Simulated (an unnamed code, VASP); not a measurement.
# Pt: VASP beside the unnamed code

```
CELL_PARAMETERS angstrom
0.00000 5.95535 5.95535
5.95535 0.00000 5.95535
5.95535 5.95535 0.00000
ATOMIC_POSITIONS crystal
Pt 0.00000 0.00000 0.00000
Pt 0.00000 0.00000 0.33333
Pt 0.00000 0.00000 0.66667
Pt 0.00000 0.33333 0.00000
Pt 0.00000 0.33333 0.33333
Pt 0.00000 0.33333 0.66667
Pt 0.00000 0.66667 0.00000
Pt 0.00000 0.66667 0.33333
Pt 0.00000 0.66667 0.66667
Pt 0.33333 0.00000 0.00000
Pt 0.33333 0.00000 0.33333
Pt 0.33333 0.00000 0.66667
Pt 0.33333 0.33333 0.00000
Pt 0.33333 0.33333 0.33333
Pt 0.33333 0.33333 0.66667
Pt 0.33333 0.66667 0.00000
Pt 0.33333 0.66667 0.33333
Pt 0.33333 0.66667 0.66667
Pt 0.66667 0.00000 0.00000
Pt 0.66667 0.00000 0.33333
Pt 0.66667 0.00000 0.66667
Pt 0.66667 0.33333 0.00000
Pt 0.66667 0.33333 0.33333
Pt 0.66667 0.33333 0.66667
Pt 0.66667 0.66667 0.00000
Pt 0.66667 0.66667 0.33333
Pt 0.66667 0.66667 0.66667
```

Alike in both runs: task single point; functional PBE; k mesh 4 × 4 × 4; occupations gaussian, width 0.1 eV; no spin polarisation.

|  | VASP | unnamed code |
| --- | --- | --- |
| version | VASP 6.6.1 | unnamed code |
| potentials or method | VASP PAW PBE potentials, release 64 (Pt) | scalar-relativistic, plane waves, PAW |
| plane-wave cutoff (eV) | 520 | 420 |
| valence electrons in the cell | 270 | 486 |

VASP gave:

```
gap on the k mesh at the Fermi level (eV) : none
pressure (GPa)                            : -0.4
```

Task: What did the unnamed code give for the same quantities?

Result: gap on the k mesh at the Fermi level (eV): none; pressure (GPa): 0.1.

A gap of «none» marks a metal or a gap that the smearing closes. VASP's potentials hold 270 valence electrons a cell and the unnamed code's 486, so a difference there can come from the potentials and not from the codes.

Spin-orbit coupling is off throughout.

Time and hardware:

- unnamed code: 38 s of wall time on 4 threads of an AMD EPYC (Zen 3), started by `dft run input.yaml --threads 4 --pin off --max-ram 8192MiB --backend cpu --events-out ev --progress --plain --runs-dir out`.

Each run was timed once on a host shared with other jobs, which can slow it. A run may also have computed things that aren't shown. The unnamed code was a development build.
